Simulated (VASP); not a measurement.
# GaCo (P4/mmm) in VASP: further runs

GaCo is run at these levels: PBEsol, r2SCAN; tasks: single point.

Program: VASP 6.6.1. These are calculated values, not measurements. Logs are shortened: lines on timing, memory, paths and dates and some standing lists are left out, and cuts for length are marked.

### Step 1. The cell of the first run

The structure is tetragonal, space group P4/mmm (No. 123). The conventional cell has a = 2.739 Å, b = 2.739 Å, c = 2.883 Å, α = 90.00°, β = 90.00°, γ = 90.00°. Ga (site symmetry 4/mmm) has 8 Co at 2.41 Å and 6 Ga at 2.74 to 2.88 Å within 3.2 Å. Within 3.2 Å of Co (site symmetry 4/mmm) lie 8 Ga at 2.41 Å and 6 Co at 2.74 to 2.88 Å.

### Step 2. Single point, PBEsol (strain -0.050 along x and y, +0.000 along z)

Input file INCAR:

```
SYSTEM = GaCo
PREC     = Accurate       ! precision mode
ENCUT    = 520            ! plane-wave cutoff, eV
EDIFF    = 1E-6           ! SCF threshold, eV
ISMEAR   = 0              ! smearing method
SIGMA    = 0.15           ! smearing width, eV
LREAL    = .FALSE.        ! projectors in reciprocal space
LASPH    = .TRUE.         ! aspherical terms in the spheres
NELM     = 100            ! most SCF steps
ALGO     = Fast           ! electronic algorithm
ISIF     = 2              ! what is computed and relaxed
LWAVE    = .FALSE.        ! write WAVECAR
LCHARG   = .TRUE.         ! write CHGCAR
GGA      = PS             ! functional
LELF     = .TRUE.         ! ELF
LVHAR    = .TRUE.       
NBANDS   = 18             ! bands
```

Input file KPOINTS:

```
Automatic mesh
0
G
  16 16 16
  0 0 0
```

Input file POSCAR:

```
GaCo
1.0
    2.7389450000      0.0000000000      0.0000000000
    0.0000000000      2.7389450000      0.0000000000
    0.0000000000      0.0000000000      2.8831000000
Ga Co
1 1
Direct
    0.5000000000      0.5000000000      0.5000000000
    0.0000000000      0.0000000000      0.0000000000
```

Potentials or basis: VASP PAW PBE potentials, release 64 (Ga_d, Co).

Run with:

```sh
> cat potpaw_PBE.64/Ga_d/POTCAR potpaw_PBE.64/Co/POTCAR > POTCAR
> mpirun -np 1 vasp_std > vasp.out
```

OUTCAR:

```text
SYSTEM = GaCo
   PREC = Accurate
   ENCUT = 520
   EDIFF = 1E-6
   ISMEAR = 0
   LREAL = .FALSE.
   LASPH = .TRUE.
   NELM = 100
   ISIF = 2
   GGA = PS

 ion  position               nearest neighbor table
   1  0.500  0.500  0.500-   2 2.41   2 2.41   2 2.41   2 2.41   2 2.41   2 2.41   2 2.41   2 2.41

   2  0.000  0.000  0.000-   1 2.41   1 2.41   1 2.41   1 2.41   1 2.41   1 2.41   1 2.41   1 2.41

  LATTYP: Found a simple tetragonal cell.
 ALAT       =     2.7389450000
 C/A-ratio  =     1.0526315789

  Lattice vectors:

 A1 = (   2.7389450000,   0.0000000000,   0.0000000000)
 A2 = (   0.0000000000,   2.7389450000,   0.0000000000)
 A3 = (   0.0000000000,   0.0000000000,   2.8831000000)

Analysis of symmetry for initial positions (statically):
=====================================================================
 Subroutine PRICEL returns:
 Original cell was already a primitive cell.

 Routine SETGRP: Setting up the symmetry group for a
 simple tetragonal supercell.

 Subroutine GETGRP returns: Found 16 space group operations
 (whereof 16 operations were pure point group operations)
 out of a pool of 16 trial point group operations.

The static configuration has the point symmetry D_4h.

Analysis of symmetry for dynamics (positions and initial velocities):
=====================================================================
 Subroutine PRICEL returns:
 Original cell was already a primitive cell.

 Routine SETGRP: Setting up the symmetry group for a
 simple tetragonal supercell.

 Subroutine GETGRP returns: Found 16 space group operations
 (whereof 16 operations were pure point group operations)
 out of a pool of 16 trial point group operations.

The dynamic configuration has the point symmetry D_4h.

 Subroutine INISYM returns: Found 16 space group operations
 (whereof 16 operations are pure point group operations),
 and found     1 'primitive' translations

----------------------------------------------------------------------------------------

                                     Primitive cell

  volume of cell :      21.6285

  direct lattice vectors                    reciprocal lattice vectors
     2.738945000  0.000000000  0.000000000     0.365104082  0.000000000  0.000000000
     0.000000000  2.738945000  0.000000000     0.000000000  0.365104082  0.000000000
     0.000000000  0.000000000  2.883100000     0.000000000  0.000000000  0.346848878

  length of vectors
     2.738945000  2.738945000  2.883100000     0.365104082  0.365104082  0.346848878

  position of ions in fractional coordinates (direct lattice)
     0.500000000  0.500000000  0.500000000
     0.000000000  0.000000000  0.000000000

  ion indices of the primitive-cell ions
   primitive index   ion index
                 1           1
                 2           2

----------------------------------------------------------------------------------------

 KPOINTS: Automatic mesh

Automatic generation of k-mesh.
 Grid dimensions read from file:
 generate k-points for:   16   16   16

 Generating k-lattice:

  Cartesian coordinates                     Fractional coordinates (reciprocal lattice)
     0.022819005  0.000000000  0.000000000     0.062500000  0.000000000  0.000000000
     0.000000000  0.022819005  0.000000000     0.000000000  0.062500000  0.000000000
     0.000000000  0.000000000  0.021678055     0.000000000  0.000000000  0.062500000

  Length of vectors
     0.022819005  0.022819005  0.021678055

  Shift w.r.t. Gamma in fractional coordinates (k-lattice)
     0.000000000  0.000000000  0.000000000

 Subroutine IBZKPT returns following result:
 ===========================================

 Found    405 irreducible k-points:

 Following reciprocal coordinates:
            Coordinates               Weight
  0.000000  0.000000  0.000000      1.000000
  0.062500  0.000000  0.000000      4.000000
  0.125000  0.000000  0.000000      4.000000
  0.187500  0.000000  0.000000      4.000000
  0.250000  0.000000  0.000000      4.000000
  0.312500  0.000000  0.000000      4.000000
[... 16 lines left out ...]
  0.437500  0.125000  0.000000      8.000000
  0.500000  0.125000  0.000000      4.000000
 [... further k-points ...]
   k-points           NKPTS =    405   k-points in BZ     NKDIM =    405   number of bands    NBANDS=     18
   number of dos      NEDOS =    301   number of ions     NIONS =      2
   total plane-waves  NPLWV =   9600
   dimension x,y,z NGX =    20 NGY =   20 NGZ =   24
   dimension x,y,z NGXF=    40 NGYF=   40 NGZF=   48
   ions per type =               1   1
   NGX,Y,Z   is equivalent  to a cutoff of  12.14, 12.14, 13.84 a.u.
   NGXF,Y,Z  is equivalent  to a cutoff of  24.28, 24.28, 27.68 a.u.
 SYSTEM =  GaCo
   PREC   = accura    normal or accurate (medium, high low for compatibility)
   ISTART =      0    job   : 0-new  1-cont  2-samecut
   ICHARG =      2    charge: 1-file 2-atom 10-const
   ISPIN  =      1    spin polarized calculation?
   LNONCOLLINEAR =      F non collinear calculations
   LSORBIT =      F    spin-orbit coupling
   LASPH  =      T    aspherical Exc in radial PAW
   ENCUT  =  520.0 eV  38.22 Ry    6.18 a.u.   5.09  5.09  5.36*2*pi/ulx,y,z
   NELM   =    100;   NELMIN=  2; NELMDL= -5     # of ELM steps
   EDIFF  = 0.1E-05   stopping-criterion for ELM
   LREAL  =      F    real-space projection
   EDIFFG = 0.1E-04   stopping-criterion for IOM
   NSW    =      0    number of steps for IOM
   IBRION =     -1    ionic relax: 0-MD 1-quasi-New 2-CG
   NFREE  =      0    steps in history (QN), initial steepest desc. (CG)
   ISIF   =      2    stress and relaxation
   ISYM   =      2    0-nonsym 1-usesym 2-fastsym
   POTIM  = 0.5000    time-step for ionic-motion
   TEBEG  =    0.0;   TEEND  =   0.0 temperature during run
   PSTRESS=    0.0 pullay stress
   NELECT =      22.0000    total number of electrons
   NUPDOWN=      -1.0000    fix difference up-down
   EMIN   =  10.00;   EMAX   =-10.00  energy-range for DOS
   EFERMI =   0.00;   METHOD = LEGACY
   ISMEAR =     0;   SIGMA  =   0.15  broadening in eV -4-tet -1-fermi 0-gaus
   EFERMI_NEDOS =   21; number of points for ismear=-14 and -15
   IALGO  =     68    algorithm
   IMIX   =      4    mixing-type and parameters
     AMIX     =   0.40;   BMIX     =  1.00
     AMIX_MAG =   1.60;   BMIX_MAG =  1.00
  volume/ion in A,a.u.               =      10.81        72.98
  Fermi-wavevector in a.u.,A,eV,Ry     =   1.646419  3.111280 36.881237  2.710694
  Thomas-Fermi vector in A             =   2.736050
   LORBIT       =      0    0 simple, 1 ext, 2 COOP (PROOUT), +10 PAW based schemes
   GGA     = PS    functional components
   LHFCALC =     F    Hartree Fock is set to
   AEXX    =    0.0000 exact exchange contribution
   IVDW    =     0    specifies the selected vdW correction
   LEPSILON=     F    determine dielectric tensor
   LRPA    =     F    only Hartree local field effects (RPA)
 non-spin polarized calculation
 RMM-DIIS sequential band-by-band and
 Gauss-broadening in eV      SIGMA  =   0.15
  energy-cutoff  :      520.00
  volume of cell :       21.63
 maximum number of plane-waves:       598
   NGX = 11   NGY = 11   NGZ = 11

 number of electron      22.0000021 magnetization

 Free energy of the ion-electron system (eV)
  ---------------------------------------------------
  ext. energy  EPLUGINS =         0.00000000
  ---------------------------------------------------
  free energy    TOTEN  =       -11.72217285 eV

  energy without entropy =      -11.71044680  energy(sigma->0) =      -11.71630983

 E-fermi :  10.9280     XC(G=0): -13.9299

 val. band max:       10.9207367320   @ k =   0.5000   0.0625   0.3750
 cond. band min:      10.9287509939   @ k =   0.4375   0.4375   0.0000
 fundamental gap:      0.0080142618
 Fermi energy:        10.9280053657

 k-point     1 :       0.0000    0.0000    0.0000
  band No.  band energies     occupation
      1      -4.3711      2.00000
      2      -4.3094      2.00000
      3      -3.8857      2.00000
      4      -3.8857      2.00000
      5      -3.8562      2.00000
      6      -1.9553      2.00000
[... 10 lines left out ...]
     17      25.5463      0.00000
     18      34.7271      0.00000

 k-point     2 :       0.0625    0.0000    0.0000
  band No.  band energies     occupation
      1      -4.3600      2.00000
      2      -4.3019      2.00000
      3      -3.8916      2.00000
      4      -3.8843      2.00000
      5      -3.8617      2.00000
      6      -1.8734      2.00000
[... 10 lines left out ...]
     17      26.0033      0.00000
     18      33.7808      0.00000

 k-point     3 :       0.1250    0.0000    0.0000
  band No.  band energies     occupation
      1      -4.3353      2.00000
      2      -4.2748      2.00000
      3      -3.9085      2.00000
      4      -3.8803      2.00000
      5      -3.8775      2.00000
      6      -1.6270      2.00000
[... 10 lines left out ...]
     17      27.5113      0.00000
     18      32.7100      0.00000

 k-point     4 :       0.1875    0.0000    0.0000
  band No.  band energies     occupation
      1      -4.3115      2.00000
      2      -4.2234      2.00000
      3      -3.9336      2.00000
      4      -3.9011      2.00000
      5      -3.8744      2.00000
      6      -1.2147      2.00000
[... 375 lines left out ...]
      4      -4.0151      2.00000
      5      -3.8855      2.00000
      6       1.2771      2.00000
[... 10 lines left out ...]
     17      26.0710      0.00000
     18      27.6026      0.00000

 k-point    23 :       0.4375    0.1250    0.0000
  band No.  band energies     occupation
      1      -4.1992      2.00000
      2      -4.0504      2.00000
      3      -4.0372      2.00000
      4      -3.9785      2.00000
      5      -3.8829      2.00000
      6       2.2544      2.00000
[... 10 lines left out ...]
     17      24.6094      0.00000
     18      26.9549      0.00000

 k-point    24 :       0.5000    0.1250    0.0000
  band No.  band energies     occupation
      1      -4.1960      2.00000
      2      -4.0569      2.00000
      3      -4.0432      2.00000
      4      -3.9658      2.00000
      5      -3.8820      2.00000
      6       3.0192      2.00000
[... 10 lines left out ...]
     17      23.7827      0.00000
     18      26.6918      0.00000

 [... further k-points ...]
[... 5 lines left out ...]
  --------------------------------------------------------------------------------------
  -------------------------------------------------------------------------------------
  Total        1.9248413      1.9248413      1.5667323      0.0000000      0.0000000     -0.0000000
  in kB      142.5867530    142.5867530    116.0590615      0.0000000      0.0000000     -0.0000000
  external PRESSURE =     133.7441891 kB  Pullay stress =       0.0000000 kB

 VOLUME and BASIS-vectors are now :
 -----------------------------------------------------------------------------
  energy-cutoff  :      520.00
  volume of cell :       21.63
      direct lattice vectors                 reciprocal lattice vectors
     2.738945000  0.000000000  0.000000000     0.365104082  0.000000000  0.000000000
     0.000000000  2.738945000  0.000000000     0.000000000  0.365104082  0.000000000
     0.000000000  0.000000000  2.883100000     0.000000000  0.000000000  0.346848878

 POSITION                                       TOTAL-FORCE (eV/Angst)
 -----------------------------------------------------------------------------------
      1.36947      1.36947      1.44155         0.000000      0.000000      0.000000
      0.00000      0.00000      0.00000         0.000000      0.000000      0.000000
 -----------------------------------------------------------------------------------
    total drift:                               -0.000000      0.000000      0.000000

  FREE ENERGIE OF THE ION-ELECTRON SYSTEM (eV)
  ---------------------------------------------------
  free  energy   TOTEN  =       -11.7221728549 eV

  energy  without entropy=      -11.7104467975  energy(sigma->0) =      -11.71630983
```

Run time: 62 s. Hardware: 1 thread of Intel Xeon 6975P-C (Granite Rapids), shared host; peak memory 0.26 GiB.

What came out:

```
Free energy            : -11.7222 eV
Pressure               : 13.4 GPa
Band gap on the k mesh : zero (bands 11 and 12 overlap by 2.08 eV)
```

Stress tensor (GPa, compression positive):
```
14.26  0.00  0.00
 0.00 14.26  0.00
 0.00  0.00 11.61
```

Caveat: the cell differs from its parent crystal (strain -0.050 along x and y, +0.000 along z); the cell stands under pressure; the PAW data sets were made with another functional, which shifts forces and pressure a little; the run has no spin polarisation. Spin polarisation is off, so any magnetic state and its effect on volume and gap are missing.

(Part 1 of 2 ends here.)
